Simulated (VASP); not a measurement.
Wanted: the native input for a VASP 6.6.1 run.

```yaml
Task: single point
Functional: PBE
Potentials_or_basis: VASP PAW PBE potentials, release 64 (Ru_pv, Al)
Cutoff: 500 eV
k_mesh: 5 × 5 × 5
Occupations: fermi-dirac, width 0.05 eV
Spin: collinear spin, antiferromagnetic start
Starting_moments: "[1.0, -1.0, 0.0, 0.0] μB"
Dipole_correction: no
Further_INCAR_settings: ALGO = Normal; EDIFF = 1e-06; NBANDS = 29
```

The structure of AlRu lies in POSCAR:

```
AlRu
1.0
    0.0000000000      3.0014466353      3.0014466353
    3.0014466353      0.0000000000      3.0014466353
    3.0014466353      3.0014466353      0.0000000000
Ru Al
2 2
Direct
    0.0000000000      0.0000000000      0.0000000000
    0.5000000000      0.5000000000      0.5000000000
    0.2500000000      0.2500000000      0.2500000000
    0.7500000000      0.7500000000      0.7500000000
```

The input as run:

INCAR

```
  PREC = Accurate
  ENCUT = 500
  EDIFF = 1E-6
  ISMEAR = -1
  SIGMA = 0.05
  LREAL = F
  LASPH = T
  NELM = 200
  ALGO = Normal
  ISIF = 2
  LWAVE = F
  LCHARG = F
  ISPIN = 2
  MAGMOM = 1 -1 0 0
  LORBIT = 11
  LMAXMIX = 4
  GGA = PE
  NBANDS = 29
  GGA_COMPAT = F
```

KPOINTS

```
Automatic mesh
0
Gamma
  5 5 5
```

Potentials or basis: VASP PAW PBE potentials, release 64 (Ru_pv, Al).

The run is started by

```bash
$ cat potpaw_PBE.64/Ru_pv/POTCAR potpaw_PBE.64/Al/POTCAR > POTCAR
$ mpirun -np 1 vasp_std > vasp.out
```

It gave:

- Pressure: 0.8 GPa
- Band gap on the k mesh: zero (filled and empty bands overlap)
- Net moment: 0.00 μB per cell
- Valence electrons inside the program's atomic spheres: Ru 12.77; Al 0.81

Caveat: the k points lie up to 0.36 Å⁻¹ apart, too coarse for converged energies and pressures of a metal.

It took 23 s on 1 thread of Intel Xeon 8481C, on a shared host, peak memory 0.21 GiB.
